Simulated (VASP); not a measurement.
# Cs2Br (Fm-3m) in VASP: notebook

Cs2Br is run at these levels: PBE; tasks: single point, relaxation of cell and atoms.

Everything below comes from runs of VASP 6.6.1. Logs are shortened: lines on timing, memory, paths and dates and some standing lists are left out, and cuts for length are marked.

**1. The cell of the first run**

The structure is cubic, space group Fm-3m (No. 225). Conventional cell: a = 9.093 Å, b = 9.093 Å, c = 9.093 Å, α = 90.00°, β = 90.00°, γ = 90.00°. Within 5.2 Å of Cs (site symmetry -43m) lie 4 Br at 3.94 Å and 6 Cs at 4.55 Å. Br (site symmetry m-3m) has 8 Cs at 3.94 Å within 5.2 Å.

**2. Single point, PBE (atoms taken out)**

INCAR

```
SYSTEM = Cs2Br
PREC     = Accurate       ! precision mode
ENCUT    = 520            ! plane-wave cutoff, eV
EDIFF    = 1E-6           ! SCF threshold, eV
ISMEAR   = 0              ! smearing method
SIGMA    = 0.1            ! smearing width, eV
LREAL    = .False.        ! projectors in reciprocal space
LASPH    = .True.         ! aspherical terms in the spheres
NELM     = 100            ! most SCF steps
ALGO     = Normal         ! electronic algorithm
ISIF     = 2              ! what is computed and relaxed
LWAVE    = .False.        ! write WAVECAR
LCHARG   = .False.        ! write CHGCAR
GGA      = PE             ! functional
NBANDS   = 20             ! bands
```

KPOINTS

```
Automatic mesh
0
Gamma
  10 10 10
  0 0 0
```

POSCAR

```
Cs2Br
1.0
    0.0000000000      4.5464872810      4.5464872810
    4.5464872810      0.0000000000      4.5464872810
    4.5464872810      4.5464872810      0.0000000000
Cs Br
2 1
Direct
    0.7500000000      0.7500000000      0.7500000000
    0.2500000000      0.2500000000      0.2500000000
    0.0000000000      0.0000000000      0.0000000000
```

Potentials or basis: VASP PAW PBE potentials, release 64 (Cs_sv, Br).

Started as:

```bash
$ cat potpaw_PBE.64/Cs_sv/POTCAR potpaw_PBE.64/Br/POTCAR > POTCAR
$ mpirun -np 1 vasp_std > vasp.out
```

OUTCAR:

```text
SYSTEM = Cs2Br
   PREC = Accurate
   ENCUT = 520
   EDIFF = 1E-6
   ISMEAR = 0
   LREAL = .False.
   LASPH = .True.
   NELM = 100
   ISIF = 2
   GGA = PE

 ion  position               nearest neighbor table
   1  0.750  0.750  0.750-
   2  0.250  0.250  0.250-
   3  0.000  0.000  0.000-

  LATTYP: Found a face centered cubic cell.
 ALAT       =     9.0929745620

  Lattice vectors:

 A1 = (   0.0000000000,   4.5464872810,   4.5464872810)
 A2 = (   4.5464872810,   0.0000000000,   4.5464872810)
 A3 = (   4.5464872810,   4.5464872810,   0.0000000000)

Analysis of symmetry for initial positions (statically):
=====================================================================
 Subroutine PRICEL returns:
 Original cell was already a primitive cell.

 Routine SETGRP: Setting up the symmetry group for a
 face centered cubic supercell.

 Subroutine GETGRP returns: Found 48 space group operations
 (whereof 48 operations were pure point group operations)
 out of a pool of 48 trial point group operations.

The static configuration has the point symmetry O_h .

Analysis of symmetry for dynamics (positions and initial velocities):
=====================================================================
 Subroutine PRICEL returns:
 Original cell was already a primitive cell.

 Routine SETGRP: Setting up the symmetry group for a
 face centered cubic supercell.

 Subroutine GETGRP returns: Found 48 space group operations
 (whereof 48 operations were pure point group operations)
 out of a pool of 48 trial point group operations.

The dynamic configuration has the point symmetry O_h .

 Subroutine INISYM returns: Found 48 space group operations
 (whereof 48 operations are pure point group operations),
 and found     1 'primitive' translations

----------------------------------------------------------------------------------------

                                     Primitive cell

  volume of cell :     187.9568

  direct lattice vectors                    reciprocal lattice vectors
     0.000000000  4.546487281  4.546487281    -0.109975013  0.109975013  0.109975013
     4.546487281  0.000000000  4.546487281     0.109975013 -0.109975013  0.109975013
     4.546487281  4.546487281  0.000000000     0.109975013  0.109975013 -0.109975013

  length of vectors
     6.429703974  6.429703974  6.429703974     0.190482311  0.190482311  0.190482311

  position of ions in fractional coordinates (direct lattice)
     0.750000000  0.750000000  0.750000000
     0.250000000  0.250000000  0.250000000
     0.000000000  0.000000000  0.000000000

  ion indices of the primitive-cell ions
   primitive index   ion index
                 1           1
                 2           2
                 3           3

----------------------------------------------------------------------------------------

 KPOINTS: Automatic mesh

Automatic generation of k-mesh.
 Grid dimensions read from file:
 generate k-points for:   10   10   10

 Generating k-lattice:

  Cartesian coordinates                     Fractional coordinates (reciprocal lattice)
    -0.010997501  0.010997501  0.010997501     0.100000000  0.000000000  0.000000000
     0.010997501 -0.010997501  0.010997501     0.000000000  0.100000000  0.000000000
     0.010997501  0.010997501 -0.010997501     0.000000000  0.000000000  0.100000000

  Length of vectors
     0.019048231  0.019048231  0.019048231

  Shift w.r.t. Gamma in fractional coordinates (k-lattice)
     0.000000000  0.000000000  0.000000000

 Subroutine IBZKPT returns following result:
 ===========================================

 Found     47 irreducible k-points:

 Following reciprocal coordinates:
            Coordinates               Weight
  0.000000  0.000000  0.000000      1.000000
  0.100000  0.000000  0.000000      8.000000
  0.200000  0.000000  0.000000      8.000000
  0.300000  0.000000  0.000000      8.000000
  0.400000  0.000000  0.000000      8.000000
  0.500000  0.000000  0.000000      4.000000
[... 16 lines left out ...]
  0.300000  0.300000  0.000000      6.000000
  0.400000  0.300000  0.000000     24.000000
 [... further k-points ...]
   k-points           NKPTS =     47   k-points in BZ     NKDIM =     47   number of bands    NBANDS=     20
   number of dos      NEDOS =    301   number of ions     NIONS =      3
   total plane-waves  NPLWV = 110592
   dimension x,y,z NGX =    48 NGY =   48 NGZ =   48
   dimension x,y,z NGXF=    96 NGYF=   96 NGZF=   96
   ions per type =               2   1
   NGX,Y,Z   is equivalent  to a cutoff of  12.41, 12.41, 12.41 a.u.
   NGXF,Y,Z  is equivalent  to a cutoff of  24.82, 24.82, 24.82 a.u.
 SYSTEM =  Cs2Br
   PREC   = accura    normal or accurate (medium, high low for compatibility)
   ISTART =      0    job   : 0-new  1-cont  2-samecut
   ICHARG =      2    charge: 1-file 2-atom 10-const
   ISPIN  =      1    spin polarized calculation?
   LNONCOLLINEAR =      F non collinear calculations
   LSORBIT =      F    spin-orbit coupling
   LASPH  =      T    aspherical Exc in radial PAW
   ENCUT  =  520.0 eV  38.22 Ry    6.18 a.u.  11.95 11.95 11.95*2*pi/ulx,y,z
   NELM   =    100;   NELMIN=  2; NELMDL= -5     # of ELM steps
   EDIFF  = 0.1E-05   stopping-criterion for ELM
   LREAL  =      F    real-space projection
   EDIFFG = 0.1E-04   stopping-criterion for IOM
   NSW    =      0    number of steps for IOM
   IBRION =     -1    ionic relax: 0-MD 1-quasi-New 2-CG
   NFREE  =      0    steps in history (QN), initial steepest desc. (CG)
   ISIF   =      2    stress and relaxation
   ISYM   =      2    0-nonsym 1-usesym 2-fastsym
   POTIM  = 0.5000    time-step for ionic-motion
   TEBEG  =    0.0;   TEEND  =   0.0 temperature during run
   PSTRESS=    0.0 pullay stress
   NELECT =      25.0000    total number of electrons
   NUPDOWN=      -1.0000    fix difference up-down
   EMIN   =  10.00;   EMAX   =-10.00  energy-range for DOS
   EFERMI =   0.00;   METHOD = LEGACY
   ISMEAR =     0;   SIGMA  =   0.10  broadening in eV -4-tet -1-fermi 0-gaus
   EFERMI_NEDOS =   21; number of points for ismear=-14 and -15
   IALGO  =     38    algorithm
   IMIX   =      4    mixing-type and parameters
     AMIX     =   0.40;   BMIX     =  1.00
     AMIX_MAG =   1.60;   BMIX_MAG =  1.00
  volume/ion in A,a.u.               =      62.65       422.80
  Fermi-wavevector in a.u.,A,eV,Ry     =   0.835671  1.579190  9.501583  0.698347
  Thomas-Fermi vector in A             =   1.949268
   LORBIT       =      0    0 simple, 1 ext, 2 COOP (PROOUT), +10 PAW based schemes
   GGA     = PE    functional components
   LHFCALC =     F    Hartree Fock is set to
   AEXX    =    0.0000 exact exchange contribution
   IVDW    =     0    specifies the selected vdW correction
   LEPSILON=     F    determine dielectric tensor
   LRPA    =     F    only Hartree local field effects (RPA)
 non-spin polarized calculation
 Gauss-broadening in eV      SIGMA  =   0.10
  energy-cutoff  :      520.00
  volume of cell :      187.96
 maximum number of plane-waves:      5091
   NGX = 23   NGY = 23   NGZ = 23

 number of electron      25.0000006 magnetization

 Free energy of the ion-electron system (eV)
  ---------------------------------------------------
  ext. energy  EPLUGINS =         0.00000000
  ---------------------------------------------------
  free energy    TOTEN  =        -6.42293584 eV

  energy without entropy =       -6.39797841  energy(sigma->0) =       -6.41045713

 E-fermi :   2.1338     XC(G=0):  -6.6272

 val. band max:        2.1321190584   @ k =   0.4000   0.3000   0.0000
 cond. band min:       2.1407963723   @ k =   0.5000   0.4000   0.0000
 fundamental gap:      0.0086773139
 Fermi energy:         2.1338417083

 k-point     1 :       0.0000    0.0000    0.0000
  band No.  band energies     occupation
      1     -22.0529      2.00000
      2     -21.9860      2.00000
      3     -14.0789      2.00000
      4      -8.9693      2.00000
      5      -8.9693      2.00000
      6      -8.9693      2.00000
[... 12 lines left out ...]
     19       6.4258      0.00000
     20       6.4258      0.00000

 k-point     2 :       0.1000    0.0000    0.0000
  band No.  band energies     occupation
      1     -22.0512      2.00000
      2     -21.9876      2.00000
      3     -14.0802      2.00000
      4      -8.9666      2.00000
      5      -8.9639      2.00000
      6      -8.9639      2.00000
[... 12 lines left out ...]
     19       6.2997      0.00000
     20       6.3090      0.00000

 k-point     3 :       0.2000    0.0000    0.0000
  band No.  band energies     occupation
      1     -22.0463      2.00000
      2     -21.9922      2.00000
      3     -14.0835      2.00000
      4      -8.9558      2.00000
      5      -8.9477      2.00000
      6      -8.9477      2.00000
[... 12 lines left out ...]
     19       5.7067      0.00000
     20       5.9879      0.00000

 k-point     4 :       0.3000    0.0000    0.0000
  band No.  band energies     occupation
      1     -22.0387      2.00000
      2     -21.9993      2.00000
      3     -14.0876      2.00000
      4      -8.9328      2.00000
      5      -8.9216      2.00000
      6      -8.9216      2.00000
[... 12 lines left out ...]
     19       5.0925      0.00000
     20       5.5619      0.00000

 k-point     5 :       0.4000    0.0000    0.0000
  band No.  band energies     occupation
      1     -22.0292      2.00000
      2     -22.0085      2.00000
      3     -14.0909      2.00000
      4      -8.8974      2.00000
      5      -8.8874      2.00000
      6      -8.8874      2.00000
[... 12 lines left out ...]
     19       4.8245      0.00000
     20       5.1477      0.00000

 k-point     6 :       0.5000    0.0000    0.0000
  band No.  band energies     occupation
      1     -22.0189      2.00000
      2     -22.0187      2.00000
      3     -14.0922      2.00000
      4      -8.8677      2.00000
      5      -8.8537      2.00000
      6      -8.8537      2.00000
[... 12 lines left out ...]
     19       4.8829      0.00000
     20       4.8960      0.00000

 k-point     7 :       0.1000    0.1000    0.0000
  band No.  band energies     occupation
      1     -22.0507      2.00000
      2     -21.9880      2.00000
      3     -14.0806      2.00000
      4      -8.9762      2.00000
      5      -8.9762      2.00000
      6      -8.9379      2.00000
[... 12 lines left out ...]
     19       5.9217      0.00000
     20       6.4463      0.00000
[... 277 lines left out ...]
 k-point    20 :      -0.4000    0.2000    0.0000
  band No.  band energies     occupation
      1     -22.0208      2.00000
      2     -22.0165      2.00000
      3     -14.0941      2.00000
      4      -9.0013      2.00000
      5      -8.9213      2.00000
      6      -8.8978      2.00000
[... 12 lines left out ...]
     19       4.8895      0.00000
     20       5.3488      0.00000

 k-point    21 :      -0.3000    0.2000    0.0000
  band No.  band energies     occupation
      1     -22.0293      2.00000
      2     -22.0081      2.00000
      3     -14.0923      2.00000
      4      -9.0139      2.00000
      5      -8.8740      2.00000
      6      -8.8508      2.00000
[... 12 lines left out ...]
     19       4.9197      0.00000
     20       5.0398      0.00000

 k-point    22 :      -0.2000    0.2000    0.0000
  band No.  band energies     occupation
      1     -22.0369      2.00000
      2     -22.0009      2.00000
      3     -14.0890      2.00000
      4      -9.0092      2.00000
      5      -8.8845      2.00000
      6      -8.8654      2.00000
[... 12 lines left out ...]
     19       4.8233      0.00000
     20       5.1373      0.00000

 k-point    23 :       0.3000    0.3000    0.0000
  band No.  band energies     occupation
      1     -22.0376      2.00000
      2     -22.0000      2.00000
      3     -14.0906      2.00000
      4      -9.0157      2.00000
      5      -9.0157      2.00000
      6      -8.9207      2.00000
[... 12 lines left out ...]
     19       4.4114      0.00000
     20       5.9397      0.00000

 k-point    24 :       0.4000    0.3000    0.0000
  band No.  band energies     occupation
      1     -22.0332      2.00000
      2     -22.0041      2.00000
      3     -14.0933      2.00000
      4      -9.0185      2.00000
      5      -9.0176      2.00000
      6      -8.9627      2.00000
[... 12 lines left out ...]
     19       4.6287      0.00000
     20       5.6710      0.00000

 [... further k-points ...]

------------------------ aborting loop because EDIFF is reached ----------------------------------------

  FORCE on cell =-STRESS in cart. coord.  units (eV):
  Direction    XX          YY          ZZ          XY          YZ          ZX
  --------------------------------------------------------------------------------------
  -------------------------------------------------------------------------------------
  Total        0.0336289      0.0336289      0.0336289     -0.0000000      0.0000000     -0.0000000
  in kB        0.2866592      0.2866592      0.2866592     -0.0000000      0.0000000     -0.0000000
  external PRESSURE =       0.2866592 kB  Pullay stress =       0.0000000 kB

 VOLUME and BASIS-vectors are now :
 -----------------------------------------------------------------------------
  energy-cutoff  :      520.00
  volume of cell :      187.96
      direct lattice vectors                 reciprocal lattice vectors
     0.000000000  4.546487281  4.546487281    -0.109975013  0.109975013  0.109975013
     4.546487281  0.000000000  4.546487281     0.109975013 -0.109975013  0.109975013
     4.546487281  4.546487281  0.000000000     0.109975013  0.109975013 -0.109975013

 POSITION                                       TOTAL-FORCE (eV/Angst)
 -----------------------------------------------------------------------------------
      6.81973      6.81973      6.81973        -0.000000     -0.000000     -0.000000
      2.27324      2.27324      2.27324         0.000000      0.000000      0.000000
      0.00000      0.00000      0.00000        -0.000000      0.000000      0.000000
 -----------------------------------------------------------------------------------
    total drift:                               -0.000000     -0.000000     -0.000000

  FREE ENERGIE OF THE ION-ELECTRON SYSTEM (eV)
  ---------------------------------------------------
  free  energy   TOTEN  =        -6.4229358437 eV

  energy  without entropy=       -6.3979784088  energy(sigma->0) =       -6.41045713
```

Run time: 96 s. Hardware: 1 thread of AMD EPYC 9R45 (Zen 5), shared host; peak memory 0.38 GiB.

What came out:

```
Free energy            : -6.4229 eV
Pressure               : 0.0 GPa
Band gap on the k mesh : zero (an odd number of electrons rules out a gap without spin polarisation)
```

Caveat: the cell differs from its parent crystal (atoms taken out); spin-orbit coupling is left out, which moves the levels of the heavy elements.

**3. Relaxation of cell and atoms, PBE (atoms taken out)**

INCAR

```
SYSTEM = Cs2Br
  PREC = Accurate
  ENCUT = 600
  EDIFF = 1E-7
  ISMEAR = 0
  SIGMA = 0.1
  LREAL = .False.
  LASPH = .True.
  NELM = 100
  ALGO = Normal
  ISIF = 3
  LWAVE = .False.
  LCHARG = .False.
  GGA = PE
  IBRION = 2
  NSW = 100
  EDIFFG = -0.01
```

KPOINTS is that of step 2.

POSCAR is that of step 2.

Potentials or basis: VASP PAW PBE potentials, release 64 (Cs_sv, Br).

Started as:

```bash
$ cat potpaw_PBE.64/Cs_sv/POTCAR potpaw_PBE.64/Br/POTCAR > POTCAR
$ mpirun -np 1 vasp_std > vasp.out
```

OUTCAR:

```text
SYSTEM = Cs2Br
   PREC = Accurate
   ENCUT = 600
   EDIFF = 1E-7
   ISMEAR = 0
   LREAL = .False.
   LASPH = .True.
   NELM = 100
   ISIF = 3
   GGA = PE
   IBRION = 2
   NSW = 100
   EDIFFG = -0.01

 ion  position               nearest neighbor table
   1  0.750  0.750  0.750-
   2  0.250  0.250  0.250-
   3  0.000  0.000  0.000-

  LATTYP: Found a face centered cubic cell.
 ALAT       =     9.0929745620

  Lattice vectors:

 A1 = (   0.0000000000,   4.5464872810,   4.5464872810)
 A2 = (   4.5464872810,   0.0000000000,   4.5464872810)
 A3 = (   4.5464872810,   4.5464872810,   0.0000000000)

Analysis of symmetry for initial positions (statically):
=====================================================================
 Subroutine PRICEL returns:
 Original cell was already a primitive cell.

[... 256 lines left out ...]

 E-fermi :   2.1025     XC(G=0):  -6.5998

 val. band max:        2.0970872211   @ k =   0.4000   0.3000   0.0000
 cond. band min:       2.1142815254   @ k =   0.5000   0.4000   0.0000
 fundamental gap:      0.0171943043
 Fermi energy:         2.1024635340

 k-point     1 :       0.0000    0.0000    0.0000
  band No.  band energies     occupation
      1     -22.0889      2.00000
      2     -22.0242      2.00000
      3     -14.0920      2.00000
      4      -9.0023      2.00000
      5      -9.0023      2.00000
      6      -9.0023      2.00000
[... 433 lines left out ...]
      3     -14.1057      2.00000
      4      -9.0499      2.00000
      5      -9.0490      2.00000
      6      -8.9959      2.00000
[... 8 lines left out ...]
     15       3.6037      0.00000
     16       3.6194      0.00000

 [... further k-points ...]

------------------------ aborting loop because EDIFF is reached ----------------------------------------

  FORCE on cell =-STRESS in cart. coord.  units (eV):
  Direction    XX          YY          ZZ          XY          YZ          ZX
  --------------------------------------------------------------------------------------
  -------------------------------------------------------------------------------------
  Total        0.0009851      0.0009851      0.0009851      0.0000000      0.0000000      0.0000000
  in kB        0.0083305      0.0083305      0.0083305      0.0000000      0.0000000      0.0000000
  external PRESSURE =       0.0083305 kB  Pullay stress =       0.0000000 kB
[... 18 lines left out ...]
  FREE ENERGIE OF THE ION-ELECTRON SYSTEM (eV)
  ---------------------------------------------------
  free  energy   TOTEN  =        -6.4231090324 eV

  energy  without entropy=       -6.3986229042  energy(sigma->0) =       -6.41086597

 reached required accuracy - stopping structural energy minimisation
```

OSZICAR:

```text
N       E                     dE             d eps       ncg     rms          rms(c)
DAV:   1     0.189012339948E+03    0.18901E+03   -0.98774E+03  1504   0.134E+03
[... 25 lines left out ...]
DAV:   1    -0.642852731789E+01   -0.55143E-02   -0.10950E-01  1504   0.186E+00    0.323E-01
DAV:   2    -0.642421158048E+01    0.43157E-02   -0.79268E-03  1552   0.458E-01    0.136E-01
DAV:   3    -0.642315099774E+01    0.10606E-02   -0.38039E-03  1512   0.303E-01    0.558E-02
DAV:   4    -0.642312026198E+01    0.30736E-04   -0.94795E-05  1880   0.509E-02    0.317E-02
DAV:   5    -0.642311054583E+01    0.97162E-05   -0.23521E-05  1848   0.262E-02    0.969E-03
DAV:   6    -0.642310901328E+01    0.15325E-05   -0.16568E-06  1816   0.809E-03    0.148E-03
DAV:   7    -0.642310903243E+01   -0.19147E-07   -0.21969E-07  1408   0.246E-03
   3 F= -.64231090E+01 E0= -.64108660E+01  d E =-.176140E-03
```

Run time: 4.1 min. Hardware: 1 thread of AMD EPYC 9R45 (Zen 5), shared host; peak memory 0.5 GiB.

Results:

| Item | Value |
| --- | --- |
| Free energy | -6.4231 eV |
| Relaxed volume | 63.15 Å³/atom |
| Relaxed cell | a = 6.447 Å, b = 6.447 Å, c = 6.447 Å, α = 60.00°, β = 60.00°, γ = 60.00° |
| Space group after relaxing (to 0.1 Å) | Fm-3m (No. 225) |
| Energy gained by relaxing | 0.1 meV/atom |
| Ionic steps | 3 |
| Pressure after relaxing | 0.0 GPa |
| Band gap on the k mesh | zero (an odd number of electrons rules out a gap without spin polarisation) |

Step by step:
| step | energy change (eV) | largest force (eV/Å) | pressure (GPa) | volume (Å³) |
| --- | --- | --- | --- | --- |
| 1 | 0.0000 | 0.0000 | 0.04 | 187.96 |
| 2 | -0.0001 | 0.0000 | 0.03 | 188.36 |
| 3 | -0.0002 | 0.0000 | 0.00 | 189.46 |

Final structure:
```
Cs Br
1.0
     0.00000    4.55861    4.55861
     4.55861    0.00000    4.55861
     4.55861    4.55861    0.00000
Cs Br
2 1
Direct
  0.75000 0.75000 0.75000
  0.25000 0.25000 0.25000
  0.00000 0.00000 0.00000
```

Caveat: the cell differs from its parent crystal (atoms taken out); spin-orbit coupling is left out, which moves the levels of the heavy elements.
